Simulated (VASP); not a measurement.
LiCl:

```xyz
2
Lattice="0.0000 2.5648 2.5648 2.5648 0.0000 2.5648 2.5648 2.5648 0.0000" Properties=species:S:1:pos:R:3 pbc="T T T"
Li    0.0000    0.0000    0.0000
Cl    2.5648    2.5648    2.5648
```

```yaml
Program: VASP 6.6.1
Task: relaxation of cell and atoms
Functional: LDA
Potentials_or_basis: VASP PAW LDA potentials, release 64 (Li_sv, Cl)
Cutoff: 750 eV
k_mesh: 12 × 12 × 12
Occupations: fermi-dirac, width 0.1 eV
Spin: no spin polarisation
```

At the start: pressure -3.3 GPa; volume 16.87 Å³/atom.

Question: How do energy, volume and symmetry change on relaxing?

Answer: Over 4 steps the energy falls by 18.0 meV/atom and the volume is 15.27 Å³/atom (-9.5 %); space group Fm-3m (No. 225, to 0.1 Å) before and after.

The path:
| step | energy change (eV) | largest force (eV/Å) | pressure (GPa) | volume (Å³) |
| --- | --- | --- | --- | --- |
| 1 | 0.0000 | 0.0000 | -3.30 | 33.74 |
| 2 | -0.0270 | 0.0000 | -1.80 | 32.07 |
| 3 | -0.0359 | 0.0000 | -0.19 | 30.69 |
| 4 | -0.0360 | 0.0000 | 0.01 | 30.54 |

Final structure:
```
CELL_PARAMETERS angstrom
0.00000 2.48095 2.48095
2.48095 0.00000 2.48095
2.48095 2.48095 0.00000
ATOMIC_POSITIONS crystal
Li 0.00000 0.00000 0.00000
Cl 0.50000 0.50000 0.50000
```

Cost: the LDA cell relaxation behind this (2 atoms in its input) took 72 s of wall time on one MPI rank of AMD EPYC (Zen 3). Launch command: `mpirun -np 1 vasp_std > vasp.out`. The host was shared, so the time is rough.
